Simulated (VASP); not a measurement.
# RuAu in VASP: settings compared

Aim: see how the results for RuAu move with the level of theory and the settings. Levels: B3LYP, PBE. Tasks: single point.

Program: VASP 6.6.1. These are calculated values, not measurements. Logs are shortened: lines on timing, memory, paths and dates and some standing lists are left out, and cuts for length are marked.

### Step 1. The cell of the first run

It takes space group Pm-3m (No. 221, cubic). The conventional cell has a = 3.165 Å, b = 3.165 Å, c = 3.165 Å, α = 90.00°, β = 90.00°, γ = 90.00°. Within 3.6 Å of Ru (site symmetry m-3m) lie 8 Au at 2.74 Å and 6 Ru at 3.16 Å. Within 3.6 Å of Au (site symmetry m-3m) lie 8 Ru at 2.74 Å and 6 Au at 3.16 Å.

### Step 2. Single point, B3LYP

POSCAR reads:

```
RuAu
1.0
    3.1648100000      0.0000000000      0.0000000000
    0.0000000000      3.1648100000      0.0000000000
    0.0000000000      0.0000000000      3.1648100000
Ru Au
1 1
Direct
    0.0000000000      0.0000000000      0.0000000000
    0.5000000000      0.5000000000      0.5000000000
```

INCAR.step1 reads:

```
SYSTEM = RuAu
PREC = Accurate
ENCUT = 520
EDIFF = 1E-5
ISMEAR = -1
SIGMA = 0.05
LREAL = .False.
LASPH = .True.
NELM = 60
ALGO = Normal
ISIF = 2
LWAVE = .True.
LCHARG = .False.
NBANDS = 20
GGA = PE
```

INCAR.step2 reads:

```
SYSTEM = RuAu
PREC = Accurate
ENCUT = 520
EDIFF = 1E-7
ISMEAR = -1
SIGMA = 0.05
LREAL = .False.
LASPH = .True.
NELM = 60
ALGO = Normal
ISIF = 2
LWAVE = .False.
LCHARG = .False.
GGA = B3
LHFCALC = .True.
AEXX = 0.2
AGGAX = 0.72
AGGAC = 0.81
ALDAC = 0.19
PRECFOCK = Normal
NBANDS = 20
ISTART = 1
```

KPOINTS reads:

```
regular mesh
0
Gamma
  4 4 4
  0 0 0
```

Potentials or basis: VASP PAW PBE potentials, release 64 (Ru_pv, Au).

Command:

```bash
> cat potpaw_PBE.64/Ru_pv/POTCAR potpaw_PBE.64/Au/POTCAR > POTCAR
> cp INCAR.step1 INCAR
> mpirun -np 1 vasp_std > vasp.out
> cp INCAR.step2 INCAR
> mpirun -np 1 vasp_std > vasp.out
```

OUTCAR:

```text
SYSTEM = RuAu
   PREC = Accurate
   ENCUT = 520
   EDIFF = 1E-7
   ISMEAR = -1
   LREAL = .False.
   LASPH = .True.
   NELM = 60
   ISIF = 2
   GGA = B3
   LHFCALC = .True.
   AEXX = 0.2
   PRECFOCK = Normal
   ISTART = 1

 ion  position               nearest neighbor table
   1  0.000  0.000  0.000-   2 2.74   2 2.74   2 2.74   2 2.74   2 2.74   2 2.74   2 2.74   2 2.74

   2  0.500  0.500  0.500-   1 2.74   1 2.74   1 2.74   1 2.74   1 2.74   1 2.74   1 2.74   1 2.74

  LATTYP: Found a simple cubic cell.
 ALAT       =     3.1648100000

  Lattice vectors:

 A1 = (   3.1648100000,   0.0000000000,   0.0000000000)
 A2 = (   0.0000000000,   3.1648100000,   0.0000000000)
 A3 = (   0.0000000000,   0.0000000000,   3.1648100000)

Analysis of symmetry for initial positions (statically):
=====================================================================
 Subroutine PRICEL returns:
 Original cell was already a primitive cell.

 Routine SETGRP: Setting up the symmetry group for a
 simple cubic supercell.

 Subroutine GETGRP returns: Found 48 space group operations
 (whereof 48 operations were pure point group operations)
 out of a pool of 48 trial point group operations.

The static configuration has the point symmetry O_h .

Analysis of symmetry for dynamics (positions and initial velocities):
=====================================================================
 Subroutine PRICEL returns:
 Original cell was already a primitive cell.

 Routine SETGRP: Setting up the symmetry group for a
 simple cubic supercell.

 Subroutine GETGRP returns: Found 48 space group operations
 (whereof 48 operations were pure point group operations)
 out of a pool of 48 trial point group operations.

The dynamic configuration has the point symmetry O_h .

 Subroutine INISYM returns: Found 48 space group operations
 (whereof 48 operations are pure point group operations),
 and found     1 'primitive' translations

----------------------------------------------------------------------------------------

                                     Primitive cell

  volume of cell :      31.6988

  direct lattice vectors                    reciprocal lattice vectors
     3.164810000  0.000000000  0.000000000     0.315974735  0.000000000  0.000000000
     0.000000000  3.164810000  0.000000000     0.000000000  0.315974735  0.000000000
     0.000000000  0.000000000  3.164810000     0.000000000  0.000000000  0.315974735

  length of vectors
     3.164810000  3.164810000  3.164810000     0.315974735  0.315974735  0.315974735

  position of ions in fractional coordinates (direct lattice)
     0.000000000  0.000000000  0.000000000
     0.500000000  0.500000000  0.500000000

  ion indices of the primitive-cell ions
   primitive index   ion index
                 1           1
                 2           2

----------------------------------------------------------------------------------------

 KPOINTS: regular mesh

Automatic generation of k-mesh.
 Grid dimensions read from file:
 generate k-points for:    4    4    4

 Generating k-lattice:

  Cartesian coordinates                     Fractional coordinates (reciprocal lattice)
     0.078993684  0.000000000  0.000000000     0.250000000  0.000000000  0.000000000
     0.000000000  0.078993684  0.000000000     0.000000000  0.250000000  0.000000000
     0.000000000  0.000000000  0.078993684     0.000000000  0.000000000  0.250000000

  Length of vectors
     0.078993684  0.078993684  0.078993684

  Shift w.r.t. Gamma in fractional coordinates (k-lattice)
     0.000000000  0.000000000  0.000000000

 Subroutine IBZKPT returns following result:
 ===========================================

 Found     10 irreducible k-points:

 Following reciprocal coordinates:
            Coordinates               Weight
  0.000000  0.000000  0.000000      1.000000
  0.250000  0.000000  0.000000      6.000000
  0.500000  0.000000  0.000000      3.000000
  0.250000  0.250000  0.000000     12.000000
  0.500000  0.250000  0.000000     12.000000
  0.500000  0.500000  0.000000      3.000000
  0.250000  0.250000  0.250000      8.000000
  0.500000  0.250000  0.250000     12.000000
  0.500000  0.500000  0.250000      6.000000
  0.500000  0.500000  0.500000      1.000000
   k-points           NKPTS =     10   k-points in BZ     NKDIM =     64   number of bands    NBANDS=     20
   number of dos      NEDOS =    301   number of ions     NIONS =      2
   total plane-waves  NPLWV =  13824
   dimension x,y,z NGX =    24 NGY =   24 NGZ =   24
   dimension x,y,z NGXF=    48 NGYF=   48 NGZF=   48
   ions per type =               1   1
   NGX,Y,Z   is equivalent  to a cutoff of  12.61, 12.61, 12.61 a.u.
   NGXF,Y,Z  is equivalent  to a cutoff of  25.21, 25.21, 25.21 a.u.
 SYSTEM =  RuAu
   PREC   = accura    normal or accurate (medium, high low for compatibility)
   ISTART =      1    job   : 0-new  1-cont  2-samecut
   ICHARG =      0    charge: 1-file 2-atom 10-const
   ISPIN  =      1    spin polarized calculation?
   LNONCOLLINEAR =      F non collinear calculations
   LSORBIT =      F    spin-orbit coupling
   LASPH  =      T    aspherical Exc in radial PAW
   ENCUT  =  520.0 eV  38.22 Ry    6.18 a.u.   5.88  5.88  5.88*2*pi/ulx,y,z
   NELM   =     60;   NELMIN=  2; NELMDL=  0     # of ELM steps
   EDIFF  = 0.1E-06   stopping-criterion for ELM
   LREAL  =      F    real-space projection
   EDIFFG = 0.1E-05   stopping-criterion for IOM
   NSW    =      0    number of steps for IOM
   IBRION =     -1    ionic relax: 0-MD 1-quasi-New 2-CG
   NFREE  =      0    steps in history (QN), initial steepest desc. (CG)
   ISIF   =      2    stress and relaxation
   ISYM   =      3    0-nonsym 1-usesym 2-fastsym
   POTIM  = 0.5000    time-step for ionic-motion
   TEBEG  =    0.0;   TEEND  =   0.0 temperature during run
   PSTRESS=    0.0 pullay stress
   NELECT =      25.0000    total number of electrons
   NUPDOWN=      -1.0000    fix difference up-down
   EMIN   =  10.00;   EMAX   =-10.00  energy-range for DOS
   EFERMI =   0.00;   METHOD = LEGACY
   ISMEAR =    -1;   SIGMA  =   0.05  broadening in eV -4-tet -1-fermi 0-gaus
   EFERMI_NEDOS =   21; number of points for ismear=-14 and -15
   IALGO  =     38    algorithm
   IMIX   =      1    mixing-type and parameters
     AMIX     =   0.40;   BMIX     =  1.00
     AMIX_MAG =   1.60;   BMIX_MAG =  1.00
  volume/ion in A,a.u.               =      15.85       106.96
  Fermi-wavevector in a.u.,A,eV,Ry     =   1.512541  2.858288 31.127146  2.287781
  Thomas-Fermi vector in A             =   2.622452
   LORBIT       =      0    0 simple, 1 ext, 2 COOP (PROOUT), +10 PAW based schemes
   GGA     = B3    functional components
   LHFCALC =     T    Hartree Fock is set to
   PRECFOCK=normal    Normal, Fast or Accurate (Low or Medium for compatibility)
   ENCUT4O =  -1.0   cutoff for four orbital integrals eV
   NKREDX  =     1    reduce k-point grid by
   NKREDY  =     1    reduce k-point grid by
   NKREDZ  =     1    reduce k-point grid by
   AEXX    =    0.2000 exact exchange contribution
   HFSCREEN=    0.0000 screening length (either q_TF or 0.3 A-1)
   HFSCREENC=   0.0000 screening length for correlation (either q_TF or 0.3 A-1)
   ENCUTFOCK=  -1.0 apply spherical cutoff to Coloumb kernel
   IVDW    =     0    specifies the selected vdW correction
   LEPSILON=     F    determine dielectric tensor
   LRPA    =     F    only Hartree local field effects (RPA)
 non-spin polarized calculation
  energy-cutoff  :      520.00
  volume of cell :       31.70
 maximum number of plane-waves:       872
 NGX is ok and might be reduce to    24

 number of electron      24.9999992 magnetization

 Free energy of the ion-electron system (eV)
  ---------------------------------------------------
  ext. energy  EPLUGINS =         0.00000000
  ---------------------------------------------------
  free energy    TOTEN  =       -11.56156268 eV

  energy without entropy =      -11.54914593  energy(sigma->0) =      -11.55535431

 E-fermi :  10.1442     XC(G=0): -10.4452

 val. band max:       10.1085492733   @ k =   0.5000   0.2500   0.0000
 cond. band min:      10.8239485196   @ k =   0.2500   0.0000   0.0000
 fundamental gap:      0.7153992463
 Fermi energy:        10.1442019128

 k-point     1 :       0.0000    0.0000    0.0000
  band No.  band energies     occupation
      1     -34.6200      2.00000
      2     -34.6200      2.00000
      3     -34.6200      2.00000
      4       0.6142      2.00000
      5       2.6730      2.00000
      6       2.6730      2.00000
[... 12 lines left out ...]
     19      26.2331      0.00000
     20      28.8582      0.00000

 k-point     2 :       0.2500    0.0000    0.0000
  band No.  band energies     occupation
      1     -34.6898      2.00000
      2     -34.6134      2.00000
      3     -34.6134      2.00000
      4       1.8515      2.00000
      5       3.1418      2.00000
      6       3.4906      2.00000
[... 12 lines left out ...]
     19      26.9705      0.00000
     20      28.5183      0.00000

 k-point     3 :       0.5000    0.0000    0.0000
  band No.  band energies     occupation
      1     -34.7624      2.00000
      2     -34.6076      2.00000
      3     -34.6076      2.00000
      4       3.2886      2.00000
      5       3.8208      2.00000
      6       5.0622      2.00000
[... 12 lines left out ...]
     19      27.3353      0.00000
     20      27.3353      0.00000

 k-point     4 :       0.2500    0.2500    0.0000
  band No.  band energies     occupation
      1     -34.6843      2.00000
      2     -34.6801      2.00000
      3     -34.6072      2.00000
      4       2.5392      2.00000
      5       3.4709      2.00000
      6       4.1763      2.00000
[... 12 lines left out ...]
     19      26.2092      0.00000
     20      27.5309      0.00000

 k-point     5 :       0.5000    0.2500    0.0000
  band No.  band energies     occupation
      1     -34.7533      2.00000
      2     -34.6749      2.00000
      3     -34.6012      2.00000
      4       3.0060      2.00000
      5       3.3922      2.00000
      6       4.4185      2.00000
[... 12 lines left out ...]
     19      26.2233      0.00000
     20      26.7211      0.00000

 k-point     6 :       0.5000    0.5000    0.0000
  band No.  band energies     occupation
      1     -34.7440      2.00000
      2     -34.7440      2.00000
      3     -34.5941      2.00000
      4       2.5678      2.00000
      5       2.6696      2.00000
      6       3.9143      2.00000
[... 12 lines left out ...]
     19      24.9349      0.00000
     20      25.1210      0.00000

 k-point     7 :       0.2500    0.2500    0.2500
  band No.  band energies     occupation
      1     -34.6773      2.00000
      2     -34.6738      2.00000
      3     -34.6738      2.00000
      4       3.6224      2.00000
      5       4.2757      2.00000
      6       4.2757      2.00000
[... 12 lines left out ...]
     19      26.4784      0.00000
     20      26.4785      0.00000

 k-point     8 :       0.5000    0.2500    0.2500
  band No.  band energies     occupation
      1     -34.7455      2.00000
      2     -34.6683      2.00000
      3     -34.6676      2.00000
      4       3.4485      2.00000
      5       3.8014      2.00000
      6       4.1801      2.00000
[... 12 lines left out ...]
     19      23.4718      0.00000
     20      25.1210      0.00000

 k-point     9 :       0.5000    0.5000    0.2500
  band No.  band energies     occupation
      1     -34.7373      2.00000
      2     -34.7373      2.00000
      3     -34.6611      2.00000
      4       3.3008      2.00000
      5       3.8385      2.00000
      6       3.8827      2.00000
[... 12 lines left out ...]
     19      24.2311      0.00000
     20      24.8354      0.00000

 k-point    10 :       0.5000    0.5000    0.5000
  band No.  band energies     occupation
      1     -34.7311      2.00000
      2     -34.7311      2.00000
      3     -34.7311      2.00000
      4       3.9324      2.00000
      5       3.9324      2.00000
      6       3.9324      2.00000
[... 12 lines left out ...]
     19      20.6234      0.00000
     20      20.6234      0.00000

------------------------ aborting loop because EDIFF is reached ----------------------------------------

  FORCE on cell =-STRESS in cart. coord.  units (eV):
  Direction    XX          YY          ZZ          XY          YZ          ZX
  --------------------------------------------------------------------------------------
  -------------------------------------------------------------------------------------
  Total        1.1690332      1.1690332      1.1690332     -0.0000000      0.0000000      0.0000000
  in kB       59.0873477     59.0873477     59.0873477     -0.0000000      0.0000000      0.0000000
  external PRESSURE =      59.0873477 kB  Pullay stress =       0.0000000 kB

 VOLUME and BASIS-vectors are now :
 -----------------------------------------------------------------------------
  energy-cutoff  :      520.00
  volume of cell :       31.70
      direct lattice vectors                 reciprocal lattice vectors
     3.164810000  0.000000000  0.000000000     0.315974735  0.000000000  0.000000000
     0.000000000  3.164810000  0.000000000     0.000000000  0.315974735  0.000000000
     0.000000000  0.000000000  3.164810000     0.000000000  0.000000000  0.315974735

 POSITION                                       TOTAL-FORCE (eV/Angst)
 -----------------------------------------------------------------------------------
      0.00000      0.00000      0.00000         0.000000      0.000000      0.000000
      1.58241      1.58241      1.58241         0.000000      0.000000      0.000000
 -----------------------------------------------------------------------------------
    total drift:                               -0.000000     -0.000000     -0.000000

  FREE ENERGIE OF THE ION-ELECTRON SYSTEM (eV)
  ---------------------------------------------------
  free  energy   TOTEN  =       -11.5615626838 eV

  energy  without entropy=      -11.5491459266  energy(sigma->0) =      -11.55535431
```

Run time: 25 min. Hardware: 1 thread of Intel Xeon Platinum 8259CL at 2.50GHz (Skylake/Cascade Lake), shared host; peak memory 0.16 GiB.

What came out:

```yaml
Free_energy: -11.5616 eV
Pressure: 5.9 GPa
Band_gap_on_the_k_mesh: zero (an odd number of electrons rules out a gap without spin polarisation)
```

Caveat: the k points lie up to 0.50 Å⁻¹ apart, too coarse for converged energies and pressures of a metal; the PAW data sets were made with another functional, which shifts forces and pressure a little; spin-orbit coupling is left out, which moves the levels of the heavy elements.

(Continued in part 2 of 2.)

The gap in the log of VASP goes by the Fermi energy; the results here count the filled bands.